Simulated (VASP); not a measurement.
# PtS2H4 in VASP: further runs, part 2 of 2

VASP 6.6.1. Earlier steps stand in the parts before.

### Step 3. Single point, PBE, non-collinear spin, zero start, spin-orbit coupling

The input, INCAR:

```
PREC     = Accurate       # precision mode
ENCUT    = 520            # plane-wave cutoff, eV
EDIFF    = 1E-6           # SCF threshold, eV
ISMEAR   = 0              # smearing method
SIGMA    = 0.01           # smearing width, eV
LREAL    = F              # projectors in reciprocal space
LASPH    = T              # aspherical terms in the spheres
NELM     = 150            # most SCF steps
ALGO     = Normal         # electronic algorithm
ISIF     = 2              # what is computed and relaxed
LWAVE    = F              # write WAVECAR
LCHARG   = F              # write CHGCAR
MAGMOM   = 0 0 0 0 0 0 0 0 0 0 0 0 0 0 0 0 0 0 0 0 0 # initial moments
LORBIT   = 11             # projections on sites
LSORBIT  = T              # spin-orbit coupling
GGA_COMPAT= F            
LORBMOM  = T            
LMAXMIX  = 4              # l up to which the mixer works
GGA      = PE             # functional
NBANDS   = 43             # bands
```

The input, KPOINTS:

```
Automatic mesh
0
Gamma
  1 1 1
```

The input, POSCAR:

```
H4PtS2
1.0
   10.3900000000      0.0000000000      0.0000000000
    0.0000000000     11.6800000000      0.0000000000
    0.0000000000      0.0000000000     14.4100000000
Pt S H
1 2 4
Direct
    0.5437362800      0.4999143800      0.5000124900
    0.5564427300      0.5022149000      0.6550999300
    0.5564427300      0.4976130100      0.3449250500
    0.5670442700      0.6145539400      0.6802428900
    0.4331087600      0.4976215800      0.6877418500
    0.5670442700      0.3852739700      0.3197821000
    0.4331087600      0.5022063400      0.3122831400
```

Potentials or basis: VASP PAW PBE potentials, release 64 (Pt, S, H).

On the command line:

```bash
$ cat potpaw_PBE.64/Pt/POTCAR potpaw_PBE.64/S/POTCAR potpaw_PBE.64/H/POTCAR > POTCAR
$ mpirun -np 1 vasp_ncl > vasp.out
```

OUTCAR:

```text
PREC = Accurate
   ENCUT = 520
   EDIFF = 1E-6
   ISMEAR = 0
   LREAL = F
   LASPH = T
   NELM = 150
   ISIF = 2
   LORBIT = 11
   LSORBIT = T
   GGA = PE

 ion  position               nearest neighbor table
   1  0.544  0.500  0.500-   2 2.24   3 2.24
   2  0.556  0.502  0.655-   4 1.37   5 1.37   1 2.24
   3  0.556  0.498  0.345-   6 1.37   7 1.37   1 2.24
   4  0.567  0.615  0.680-   2 1.37
   5  0.433  0.498  0.688-   2 1.37
   6  0.567  0.385  0.320-   3 1.37
   7  0.433  0.502  0.312-   3 1.37

  LATTYP: Found a simple orthorhombic cell.
 ALAT       =    10.3900000000
 B/A-ratio  =     1.1241578441
 C/A-ratio  =     1.3869104909

  Lattice vectors:

 A1 = (  10.3900000000,   0.0000000000,   0.0000000000)
 A2 = (   0.0000000000,  11.6800000000,   0.0000000000)
 A3 = (   0.0000000000,   0.0000000000,  14.4100000000)

Analysis of symmetry for initial positions (statically):
=====================================================================
 Subroutine PRICEL returns:
 Original cell was already a primitive cell.

 Routine SETGRP: Setting up the symmetry group for a
 simple orthorhombic supercell.

 Subroutine GETGRP returns: Found  2 space group operations
 (whereof  1 operations were pure point group operations)
 out of a pool of  8 trial point group operations.

The static configuration has the point symmetry C_1 .
 The point group associated with its full space group is C_2 .

Analysis of symmetry for dynamics (positions and initial velocities):
=====================================================================
 Subroutine PRICEL returns:
 Original cell was already a primitive cell.

 Routine SETGRP: Setting up the symmetry group for a
 simple orthorhombic supercell.

 Subroutine GETGRP returns: Found  2 space group operations
 (whereof  1 operations were pure point group operations)
 out of a pool of  8 trial point group operations.

The dynamic configuration has the point symmetry C_1 .
 The point group associated with its full space group is C_2 .

Analysis of structural, dynamic, and magnetic symmetry:
=====================================================================
 Subroutine PRICEL returns:
 Original cell was already a primitive cell.

 Routine SETGRP: Setting up the symmetry group for a
 simple orthorhombic supercell.

 Subroutine GETGRP returns: Found  2 space group operations
 (whereof  1 operations were pure point group operations)
 out of a pool of  8 trial point group operations.

The overall configuration has the point symmetry C_1 .
 The point group associated with its full space group is C_2 .

 Subroutine INISYM returns: Found  2 space group operations
 (whereof  1 operations are pure point group operations),
 and found     1 'primitive' translations

----------------------------------------------------------------------------------------

                                     Primitive cell

  volume of cell :    1748.7284

  direct lattice vectors                    reciprocal lattice vectors
    10.390000000  0.000000000  0.000000000     0.096246391  0.000000000  0.000000000
     0.000000000 11.680000000  0.000000000     0.000000000  0.085616438  0.000000000
[... 194 lines left out ...]
 -----------------------------------------------------------------------------------
      5.64942      5.83900      7.20518         0.018451      0.000000     -0.000000
      5.78144      5.86587      9.43999         0.004196     -0.013750     -0.500937
      5.78144      5.81212      4.97037         0.004196      0.013750      0.500937
      5.89159      7.17799      9.80230        -0.032349     -0.036677     -0.022258
      4.50000      5.81222      9.91036         0.018927      0.032524     -0.023283
      5.89159      4.50000      4.60806        -0.032349      0.036677      0.022258
      4.50000      5.86577      4.50000         0.018927     -0.032524      0.023283
 -----------------------------------------------------------------------------------
    total drift:                                0.000164      0.008254     -0.000449

  FREE ENERGIE OF THE ION-ELECTRON SYSTEM (eV)
  ---------------------------------------------------
  free  energy   TOTEN  =       -27.5290947463 eV

  energy  without entropy=      -27.5290947463  energy(sigma->0) =      -27.52909475

 orbital moment (x)

 # of ion     p       d       tot
 ----------------------------------------
  1        -0.000  -0.000  -0.000
  2         0.000   0.000   0.000
  3         0.000   0.000   0.000
  4         0.000   0.000   0.000
  5         0.000   0.000   0.000
  6         0.000   0.000   0.000
  7         0.000   0.000   0.000
 ----------------------------------------
            0.000  -0.000  -0.000

 orbital moment (y)

 # of ion     p       d       tot
 ----------------------------------------
  1         0.000   0.000   0.000
  2         0.000   0.000   0.000
  3        -0.000   0.000  -0.000
  4        -0.000   0.000  -0.000
  5        -0.000   0.000  -0.000
  6         0.000   0.000   0.000
  7         0.000   0.000   0.000
 ----------------------------------------
            0.000   0.000   0.000

 orbital moment (z)

 # of ion     p       d       tot
 ----------------------------------------
  1         0.000   0.000   0.000
  2        -0.000   0.000  -0.000
  3         0.000   0.000   0.000
  4         0.000   0.000   0.000
  5        -0.000   0.000  -0.000
  6        -0.000   0.000  -0.000
  7         0.000   0.000   0.000
 ----------------------------------------
            0.000   0.000   0.000

 Spin-Orbit-Coupling matrix elements

 Ion:    1  E_soc:     -0.4995574
 l=   1
     0.0000000    -0.0217045    -0.0034524
    -0.0217045     0.0000000    -0.0217026
    -0.0034524    -0.0217026     0.0000000
 l=   2
     0.0000000    -0.0125463     0.0000000    -0.0124549    -0.0446364
    -0.0125463     0.0000000    -0.0469969    -0.0132368    -0.0129437
     0.0000000    -0.0469969     0.0000000    -0.0470233     0.0000000
    -0.0124549    -0.0132368    -0.0470233     0.0000000    -0.0130808
    -0.0446364    -0.0129437     0.0000000    -0.0130808     0.0000000
 l=   3
     0.0000000     0.0000000     0.0000000     0.0000000     0.0000000     0.0000000     0.0000000
     0.0000000     0.0000000     0.0000000     0.0000000     0.0000000     0.0000000     0.0000000
     0.0000000     0.0000000     0.0000000     0.0000000     0.0000000     0.0000000     0.0000000
     0.0000000     0.0000000     0.0000000     0.0000000     0.0000000     0.0000000     0.0000000
[... 109 lines left out ...]
 l=   2
     0.0000000     0.0000000     0.0000000     0.0000000     0.0000000
     0.0000000     0.0000000     0.0000000     0.0000000     0.0000000
     0.0000000     0.0000000     0.0000000     0.0000000     0.0000000
     0.0000000     0.0000000     0.0000000     0.0000000     0.0000000
     0.0000000     0.0000000     0.0000000     0.0000000     0.0000000
 l=   3
     0.0000000     0.0000000     0.0000000     0.0000000     0.0000000     0.0000000     0.0000000
     0.0000000     0.0000000     0.0000000     0.0000000     0.0000000     0.0000000     0.0000000
     0.0000000     0.0000000     0.0000000     0.0000000     0.0000000     0.0000000     0.0000000
     0.0000000     0.0000000     0.0000000     0.0000000     0.0000000     0.0000000     0.0000000
     0.0000000     0.0000000     0.0000000     0.0000000     0.0000000     0.0000000     0.0000000
     0.0000000     0.0000000     0.0000000     0.0000000     0.0000000     0.0000000     0.0000000
     0.0000000     0.0000000     0.0000000     0.0000000     0.0000000     0.0000000     0.0000000

 total charge

# of ion       s       p       d       tot
------------------------------------------
    1        0.693   0.326   8.360   9.379
    2        1.328   2.401   0.000   3.729
    3        1.328   2.401   0.000   3.729
    4        0.556   0.034   0.000   0.590
    5        0.557   0.034   0.000   0.590
    6        0.556   0.034   0.000   0.590
    7        0.557   0.034   0.000   0.590
--------------------------------------------------
tot          5.574   5.264   8.360  19.198

 magnetization (x)

# of ion       s       p       d       tot
------------------------------------------
    1        0.000   0.000  -0.000  -0.000
    2       -0.000  -0.000   0.000  -0.000
    3       -0.000  -0.000   0.000  -0.000
    4       -0.000  -0.000   0.000  -0.000
    5        0.000  -0.000   0.000  -0.000
    6       -0.000  -0.000   0.000  -0.000
    7        0.000  -0.000   0.000  -0.000
--------------------------------------------------
tot          0.000  -0.000  -0.000  -0.000

 magnetization (y)

# of ion       s       p       d       tot
------------------------------------------
    1        0.000   0.000   0.000   0.000
    2        0.000  -0.000   0.000  -0.000
    3       -0.000   0.000   0.000   0.000
    4       -0.000   0.000   0.000  -0.000
    5        0.000  -0.000   0.000   0.000
    6        0.000  -0.000   0.000   0.000
    7       -0.000   0.000   0.000  -0.000
--------------------------------------------------
tot          0.000   0.000   0.000   0.000

 magnetization (z)

# of ion       s       p       d       tot
------------------------------------------
    1        0.000   0.000   0.000   0.000
    2        0.000  -0.000   0.000   0.000
    3       -0.000   0.000   0.000  -0.000
    4       -0.000   0.000   0.000  -0.000
    5        0.000  -0.000   0.000   0.000
    6        0.000  -0.000   0.000   0.000
    7       -0.000   0.000   0.000  -0.000
--------------------------------------------------
tot          0.000   0.000   0.000   0.000
```

It took 38 min on 1 thread of Intel Xeon 8259CL, shared host; peak memory 4.1 GiB.

What came out:

```yaml
Free_energy: -27.5291 eV
Largest_force: 0.501 eV/Å
Net_moment: 0.00 μB per cell
Valence_electrons_inside_the_program's_atomic_spheres: Pt 9.38; S 3.73; H 0.59
```

Forces on the atoms (eV/Å):
```
Pt   0.018  0.000  0.000
S    0.004 -0.014 -0.501
S    0.004  0.014  0.501
H   -0.032 -0.037 -0.022
H    0.019  0.033 -0.023
H   -0.032  0.037  0.022
H    0.019 -0.033  0.023
```

Moments on the atoms (μB; x, y, z):
```
Pt  0.00 0.00 0.00
S   0.00 0.00 0.00
S   0.00 0.00 0.00
H   0.00 0.00 0.00
H   0.00 0.00 0.00
H   0.00 0.00 0.00
H   0.00 0.00 0.00
```
